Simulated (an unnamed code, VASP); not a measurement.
## As in VASP and in the unnamed code

```
CELL_PARAMETERS angstrom
4.85104 0.00000 0.00000
-2.42552 4.20112 0.00000
0.00000 0.00000 2.82773
ATOMIC_POSITIONS crystal
As 0.00000 0.00000 0.00000
As 0.33333 0.66667 0.50000
As 0.66667 0.33333 0.50000
```

Alike in both runs: functional PBE; k mesh 8 × 8 × 11; occupations fermi-dirac, width 0.1 eV; no spin polarisation.

The unnamed code relaxed the structure, and its values are those at the end. VASP's run is a single point on that final structure, the one shown.

|  | VASP | unnamed code |
| --- | --- | --- |
| version | VASP 6.6.1 | unnamed code |
| potentials or method | VASP PAW PBE potentials, release 64 (As) | plane waves (420 eV) with PAW, scalar-relativistic |
| plane-wave cutoff (eV) | 520 | 420 |
| valence electrons in the cell | 15 | 45 |

|  | VASP | unnamed code | unnamed code less VASP |
| --- | --- | --- | --- |
| pressure (GPa) | 0.1 | 0.0 | -0.08 |

VASP's potentials hold 15 valence electrons a cell and the unnamed code's 45, so a difference there can come from the potentials and not from the codes.
